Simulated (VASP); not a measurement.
# Ag (Fm-3m) in VASP: notebook

Ag is run at these levels: PBEsol; tasks: single point, relaxation of cell and atoms.

Everything below comes from runs of VASP 6.6.1. Logs are shortened: lines on timing, memory, paths and dates and some standing lists are left out, and cuts for length are marked.

### 1 The cell of the first run

The structure is cubic, space group Fm-3m (No. 225). The conventional cell has a = 4.054 Å, b = 4.054 Å, c = 4.054 Å, α = 90.00°, β = 90.00°, γ = 90.00°. Ag (site symmetry m-3m) has 12 Ag at 2.87 Å within 3.8 Å.

### 2 Single point, PBEsol

Contents of INCAR:

```
ALGO = Normal
EDIFF = 1E-6
ENCUT = 500
GGA = PS
GGA_COMPAT = False
ISIF = 2
ISMEAR = -1
LASPH = True
LCHARG = False
LREAL = False
LWAVE = False
NBANDS = 12
NELM = 120
PREC = Accurate
SIGMA = 0.05
```

Contents of KPOINTS:

```
k-points
0
Gamma
  18 18 18
```

Contents of POSCAR:

```
Ag
1.0
    0.0000000000      2.0272407838      2.0272407838
    2.0272407838      0.0000000000      2.0272407838
    2.0272407838      2.0272407838      0.0000000000
Ag
1
Direct
    0.0000000000      0.0000000000      0.0000000000
```

Potentials or basis: VASP PAW PBE potentials, release 64 (Ag).

The run is started by

```console
> cat potpaw_PBE.64/Ag/POTCAR > POTCAR
> mpirun -np 1 vasp_std > vasp.out
```

OUTCAR:

```text
EDIFF = 1E-6
   ENCUT = 500
   GGA = PS
   ISIF = 2
   ISMEAR = -1
   LASPH = True
   LREAL = False
   NELM = 120
   PREC = Accurate

 ion  position               nearest neighbor table
   1  0.000  0.000  0.000-

  LATTYP: Found a face centered cubic cell.
 ALAT       =     4.0544815676

  Lattice vectors:

 A1 = (   0.0000000000,   2.0272407838,   2.0272407838)
 A2 = (   2.0272407838,   0.0000000000,   2.0272407838)
 A3 = (   2.0272407838,   2.0272407838,   0.0000000000)

Analysis of symmetry for initial positions (statically):
=====================================================================
 Subroutine PRICEL returns:
 Original cell was already a primitive cell.

 Routine SETGRP: Setting up the symmetry group for a
 face centered cubic supercell.

 Subroutine GETGRP returns: Found 48 space group operations
 (whereof 48 operations were pure point group operations)
 out of a pool of 48 trial point group operations.

The static configuration has the point symmetry O_h .

Analysis of symmetry for dynamics (positions and initial velocities):
=====================================================================
 Subroutine PRICEL returns:
 Original cell was already a primitive cell.

 Routine SETGRP: Setting up the symmetry group for a
 face centered cubic supercell.

 Subroutine GETGRP returns: Found 48 space group operations
 (whereof 48 operations were pure point group operations)
 out of a pool of 48 trial point group operations.

The dynamic configuration has the point symmetry O_h .

 Subroutine INISYM returns: Found 48 space group operations
 (whereof 48 operations are pure point group operations),
 and found     1 'primitive' translations

----------------------------------------------------------------------------------------

                                     Primitive cell

  volume of cell :      16.6627

  direct lattice vectors                    reciprocal lattice vectors
     0.000000000  2.027240784  2.027240784    -0.246640658  0.246640658  0.246640658
     2.027240784  0.000000000  2.027240784     0.246640658 -0.246640658  0.246640658
     2.027240784  2.027240784  0.000000000     0.246640658  0.246640658 -0.246640658

  length of vectors
     2.866951411  2.866951411  2.866951411     0.427194150  0.427194150  0.427194150

  position of ions in fractional coordinates (direct lattice)
     0.000000000  0.000000000  0.000000000

  ion indices of the primitive-cell ions
   primitive index   ion index
                 1           1

[... 82 lines left out ...]
   NELECT =      11.0000    total number of electrons
   NUPDOWN=      -1.0000    fix difference up-down
   EMIN   =  10.00;   EMAX   =-10.00  energy-range for DOS
   EFERMI =   0.00;   METHOD = LEGACY
   ISMEAR =    -1;   SIGMA  =   0.05  broadening in eV -4-tet -1-fermi 0-gaus
   EFERMI_NEDOS =   21; number of points for ismear=-14 and -15
   IALGO  =     38    algorithm
   IMIX   =      4    mixing-type and parameters
     AMIX     =   0.40;   BMIX     =  1.00
     AMIX_MAG =   1.60;   BMIX_MAG =  1.00
  volume/ion in A,a.u.               =      16.66       112.45
  Fermi-wavevector in a.u.,A,eV,Ry     =   1.425467  2.693741 27.646428  2.031955
  Thomas-Fermi vector in A             =   2.545848
   LORBIT       =      0    0 simple, 1 ext, 2 COOP (PROOUT), +10 PAW based schemes
   GGA     = PS    functional components
   LHFCALC =     F    Hartree Fock is set to
   AEXX    =    0.0000 exact exchange contribution
   IVDW    =     0    specifies the selected vdW correction
   LEPSILON=     F    determine dielectric tensor
   LRPA    =     F    only Hartree local field effects (RPA)
 non-spin polarized calculation
  energy-cutoff  :      500.00
  volume of cell :       16.66
 maximum number of plane-waves:       444
 NGX is ok and might be reduce to    24

 number of electron      11.0000001 magnetization

 Free energy of the ion-electron system (eV)
  ---------------------------------------------------
  ext. energy  EPLUGINS =         0.00000000
  ---------------------------------------------------
  free energy    TOTEN  =        -3.31240284 eV

  energy without entropy =       -3.31078308  energy(sigma->0) =       -3.31159296

 E-fermi :   8.5107     XC(G=0): -12.5497

 val. band max:        8.4625574759   @ k =   0.5000   0.1667   0.0556
 cond. band min:       8.6530940083   @ k =   0.5000   0.3333   0.1111
 fundamental gap:      0.1905365324
 Fermi energy:         8.5107070232

 k-point     1 :       0.0000    0.0000    0.0000
  band No.  band energies     occupation
      1       0.5529      2.00000
      2       3.7011      2.00000
      3       3.7011      2.00000
      4       3.7011      2.00000
      5       4.7914      2.00000
      6       4.7914      2.00000
      7      24.5885      0.00000
      8      28.2974      0.00000
      9      28.2974      0.00000
     10      28.2974      0.00000
     11      33.1754      0.00000
     12      34.4553      0.00000
[... 331 lines left out ...]
 k-point    24 :      -0.2222    0.0556    0.0000
  band No.  band energies     occupation
      1       2.0146      2.00000
      2       3.6844      2.00000
      3       3.9576      2.00000
      4       3.9670      2.00000
      5       4.7378      2.00000
      6       5.1166      2.00000
      7      20.2611      0.00000
      8      24.8837      0.00000
      9      27.3833      0.00000
     10      30.0287      0.00000
     11      30.4990      0.00000
     12      31.5464      0.00000

 [... further k-points ...]

------------------------ aborting loop because EDIFF is reached ----------------------------------------

  FORCE on cell =-STRESS in cart. coord.  units (eV):
  Direction    XX          YY          ZZ          XY          YZ          ZX
  --------------------------------------------------------------------------------------
  -------------------------------------------------------------------------------------
  Total       -0.0193910     -0.0193910     -0.0193910     -0.0000000      0.0000000      0.0000000
  in kB       -1.8645071     -1.8645071     -1.8645071     -0.0000000      0.0000000      0.0000000
  external PRESSURE =      -1.8645071 kB  Pullay stress =       0.0000000 kB

 VOLUME and BASIS-vectors are now :
 -----------------------------------------------------------------------------
  energy-cutoff  :      500.00
  volume of cell :       16.66
      direct lattice vectors                 reciprocal lattice vectors
     0.000000000  2.027240784  2.027240784    -0.246640658  0.246640658  0.246640658
     2.027240784  0.000000000  2.027240784     0.246640658 -0.246640658  0.246640658
     2.027240784  2.027240784  0.000000000     0.246640658  0.246640658 -0.246640658

 POSITION                                       TOTAL-FORCE (eV/Angst)
 -----------------------------------------------------------------------------------
      0.00000      0.00000      0.00000         0.000000      0.000000      0.000000
 -----------------------------------------------------------------------------------
    total drift:                               -0.000000      0.000000      0.000000

  FREE ENERGIE OF THE ION-ELECTRON SYSTEM (eV)
  ---------------------------------------------------
  free  energy   TOTEN  =        -3.3124028393 eV

  energy  without entropy=       -3.3107830772  energy(sigma->0) =       -3.31159296
```

OSZICAR:

```text
N       E                     dE             d eps       ncg     rms          rms(c)
DAV:   1     0.501643323389E+02    0.50164E+02   -0.53826E+03  4736   0.807E+02
DAV:   2    -0.288448707273E+01   -0.53049E+02   -0.50250E+02  5428   0.191E+02
DAV:   3    -0.366740482410E+01   -0.78292E+00   -0.78255E+00  5520   0.246E+01
DAV:   4    -0.366960877964E+01   -0.22040E-02   -0.22039E-02  5412   0.137E+00
DAV:   5    -0.366962472394E+01   -0.15944E-04   -0.15945E-04  5544   0.106E-01    0.589E+00
DAV:   6    -0.332746479025E+01    0.34216E+00   -0.13665E+00  5024   0.104E+01    0.350E+00
DAV:   7    -0.331663272462E+01    0.10832E-01   -0.12038E-02  5472   0.102E+00    0.198E+00
DAV:   8    -0.331239355622E+01    0.42392E-02   -0.76688E-04  5396   0.187E-01    0.105E-01
DAV:   9    -0.331240142517E+01   -0.78690E-05   -0.11268E-05  5416   0.248E-02    0.211E-02
DAV:  10    -0.331240306698E+01   -0.16418E-05   -0.25127E-06  5496   0.125E-02    0.454E-03
DAV:  11    -0.331240283927E+01    0.22771E-06   -0.84495E-08  2816   0.243E-03
   1 F= -.33124028E+01 E0= -.33115930E+01  d E =-.161976E-02
```

It took 25 s on 1 thread of Intel Xeon (Emerald Rapids), shared host; peak memory 0.16 GiB.

What came out:

| Quantity | Value |
| --- | --- |
| Free energy | -3.3124 eV |
| Pressure | -0.2 GPa |
| Band gap on the k mesh | zero (an odd number of electrons rules out a gap without spin polarisation) |

Caveat: the PAW data sets were made with another functional, which shifts forces and pressure a little.

### 3 Relaxation of cell and atoms, PBEsol

Contents of INCAR:

```
SYSTEM = Ag
PREC     = Accurate       ! precision mode
ENCUT    = 500            ! plane-wave cutoff, eV
EDIFF    = 1E-7           ! SCF threshold, eV
ISMEAR   = -1             ! smearing method
SIGMA    = 0.05           ! smearing width, eV
LREAL    = .FALSE.        ! projectors in reciprocal space
LASPH    = .TRUE.         ! aspherical terms in the spheres
NELM     = 120            ! most SCF steps
ALGO     = Normal         ! electronic algorithm
ISIF     = 3              ! what is computed and relaxed
LWAVE    = .FALSE.        ! write WAVECAR
LCHARG   = .FALSE.        ! write CHGCAR
GGA      = PS             ! functional
IBRION   = 2              ! ionic algorithm
NSW      = 60             ! ionic steps
EDIFFG   = -0.005         ! ionic threshold
GGA_COMPAT= .FALSE.      
NELMIN   = 4
```

Contents of KPOINTS:

```
regular mesh
0
G
  18 18 18
  0 0 0
```

Contents of POSCAR:

```
Ag
1.0
    0.0000000000      2.0261564293      2.0261564293
    2.0261564293      0.0000000000      2.0261564293
    2.0261564293      2.0261564293      0.0000000000
Ag
1
Direct
    0.0000000000      0.0000000000      0.0000000000
```

Potentials or basis: VASP PAW PBE potentials, release 64 (Ag).

The run is started by

```console
> cat potpaw_PBE.64/Ag/POTCAR > POTCAR
> mpirun -np 1 vasp_std > vasp.out
```

Run time: 20 s. Hardware: 1 thread of Intel Xeon 8481C, shared host; peak memory 0.16 GiB.

Results (log left out):

```
Free energy             : -3.3124 eV
Pressure after relaxing : 0.0 GPa
Band gap on the k mesh  : zero (an odd number of electrons rules out a gap without spin polarisation)
```

Final structure:
```
Ag
1.0
     0.00000    2.02616    2.02616
     2.02616    0.00000    2.02616
     2.02616    2.02616    0.00000
Ag
1
Direct
  0.00000 0.00000 0.00000
```

Levels at points of the mesh, in eV from the Fermi level:
| k point | band 4 | band 5 | band 6 | band 7 | band 8 | band 9 |
| --- | --- | --- | --- | --- | --- | --- |
| (0.00, 0.00, 0.00) | -4.82 | -3.72 | -3.72 | 16.08 | 19.80 | 19.80 |
| (0.50, 0.00, 0.00) | -2.89 | -2.89 | -0.48 | 3.77 | 15.32 | 18.11 |
| (0.50, 0.50, 0.00) | -2.67 | -2.67 | 1.56 | 6.96 | 10.77 | 10.77 |

Caveat: the PAW data sets were made with another functional, which shifts forces and pressure a little.

The gap in the log of VASP goes by the Fermi energy; the results here count the filled bands.